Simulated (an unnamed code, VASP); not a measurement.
## SiC16 in VASP and in the unnamed code

The input INCAR:

```
  ALGO = Normal
  DIPOL = 0.5 0.5 0.309
  EDIFF = 1E-6
  ENCUT = 520
  GGA = PE
  IDIPOL = 3
  ISIF = 2
  ISMEAR = 0
  ISPIN = 2
  IVDW = 12
  KPAR = 4
  LASPH = T
  LCHARG = F
  LDIPOL = T
  LORBIT = 11
  LREAL = Auto
  LWAVE = F
  MAGMOM = 0 0 0 0 0 0 0 0 0 0 0 0 0 0 0 0 2
  NBANDS = 52
  NELM = 150
  PREC = Accurate
  SIGMA = 0.05
```

Contents of KPOINTS:

```
k-points
0
Gamma
  6 6 1
```

File POSCAR:

```
SiC16
1.0
    4.9298676323      0.0000000000      0.0000000000
    0.0000000000      4.4224271195      0.0000000000
    0.0000000000      0.0000000000     22.6937497910
C Si
16 1
Direct
    0.2500000000      0.4155274488      0.1762599851
    0.7500000000      0.4155274488      0.1762599851
    0.0000000000      0.5195584910      0.2001803947
    0.5000000000      0.5195584910      0.2001803947
    0.0000000000      0.7272227621      0.2480852155
    0.5000000000      0.7272227621      0.2480852155
    0.2500000000      0.8312538043      0.2720056251
    0.7500000000      0.8312538043      0.2720056251
    0.2500000000      0.0442051686      0.3198734326
    0.7500000000      0.0442051686      0.3198734326
    0.0000000000      0.1500808487      0.3425973485
    0.5000000000      0.1500808487      0.3425973485
    0.0000000000      0.3779776253      0.3900566375
    0.5000000000      0.3779776253      0.3900566375
    0.2500000000      0.4764186278      0.4095290499
    0.7500000000      0.4764186278      0.4095290499
    0.3333333333      1.1430852945      0.5329110395
```

Input for the unnamed code:

```yaml
crystal:
  lattice:
    - [4.9298676323, 0.0, 0.0]
    - [0.0, 4.4224271195, 0.0]
    - [0.0, 0.0, 22.693749791]
  atoms:
    - { symbol: C, position: [0.25, 0.4155274488, 0.1762599851] }
    - { symbol: C, position: [0.75, 0.4155274488, 0.1762599851] }
    - { symbol: C, position: [0.0, 0.519558491, 0.2001803947] }
    - { symbol: C, position: [0.5, 0.519558491, 0.2001803947] }
    - { symbol: C, position: [0.0, 0.7272227621, 0.2480852155] }
    - { symbol: C, position: [0.5, 0.7272227621, 0.2480852155] }
    - { symbol: C, position: [0.25, 0.8312538043, 0.2720056251] }
    - { symbol: C, position: [0.75, 0.8312538043, 0.2720056251] }
    - { symbol: C, position: [0.25, 0.0442051686, 0.3198734326] }
    - { symbol: C, position: [0.75, 0.0442051686, 0.3198734326] }
    - { symbol: C, position: [0.0, 0.1500808487, 0.3425973485] }
    - { symbol: C, position: [0.5, 0.1500808487, 0.3425973485] }
    - { symbol: C, position: [0.0, 0.3779776253, 0.3900566375] }
    - { symbol: C, position: [0.5, 0.3779776253, 0.3900566375] }
    - { symbol: C, position: [0.25, 0.4764186278, 0.4095290499] }
    - { symbol: C, position: [0.75, 0.4764186278, 0.4095290499] }
    - { symbol: Si, position: [0.3333333333, 1.1430852945, 0.5329110395], spin: 2.0 }
basis:
  ecutwfc: 420
kpoints:
  mp_grid: { grid: [6, 6, 1] }
hamiltonian:
  xc: pbe
  pseudopotentials: { kind: paw, paw: { folder: soft_1 } }
  dispersion: d3bj
scf:
  occupations: { method: gaussian, width: 0.05 }
output:
  forces: true
  eigenvalues: true
  populations: true
  write_density: true
  write_potential: true
  elf: true
  volumetric_format: npy
magnetization:
  spin_polarized: true
efield:
  axis: 3
  dipole_correction: true
  ramp_width: 0.04
```

Alike in both runs: task single point; functional PBE; dispersion D3(BJ); k mesh 6 × 6 × 1; occupations gaussian, width 0.05 eV; collinear spin.

|  | VASP | unnamed code |
| --- | --- | --- |
| version | VASP 6.6.1 | unnamed code |
| potentials or method | VASP PAW PBE potentials, release 64 (C, Si) | scalar-relativistic, plane waves, PAW |
| plane-wave cutoff (eV) | 520 | 420 |
| valence electrons in the cell | 68 | 68 |

|  | VASP | unnamed code | unnamed code less VASP |
| --- | --- | --- | --- |
| gap on the k mesh at the Fermi level (eV) | none | none | - |
| rms of the force components (eV/Å) | 0.875 | 0.946 | +0.0711 |
| net moment per atom (μB) | 0.06 | 0.16 | +0.103 |
| size of the moment on the site where the two differ most (μB) | 0.39 | 0.91 | +0.520 |

The net moments are unlike, so the other rows may belong to different states. Site moments also hang on the region over which each program counts them. Atom by atom the forces differ by 0.216 eV/Å (rms over components). A gap of «none» marks a metal or a gap that the smearing closes. The unnamed code's warnings: xc potential rough in thin density.

Time and hardware:

|  | VASP | unnamed code |
| --- | --- | --- |
| wall time | not given | 42 s |
| run on | 4 cores (one MPI rank each) | 2 threads |
| processor | AMD EPYC 9755 | AMD EPYC 9R45 (Zen 5) |
| launch command | `mpirun -np 4 vasp_std > vasp.out` | `dft run input.yaml --threads 2 --pin off --max-ram 6144MiB --backend cpu --events-out ev --progress --plain --runs-dir out` |

Each run was timed once on a host shared with other jobs, which can slow it. A run may also have computed things that aren't shown. The unnamed code was a development build.
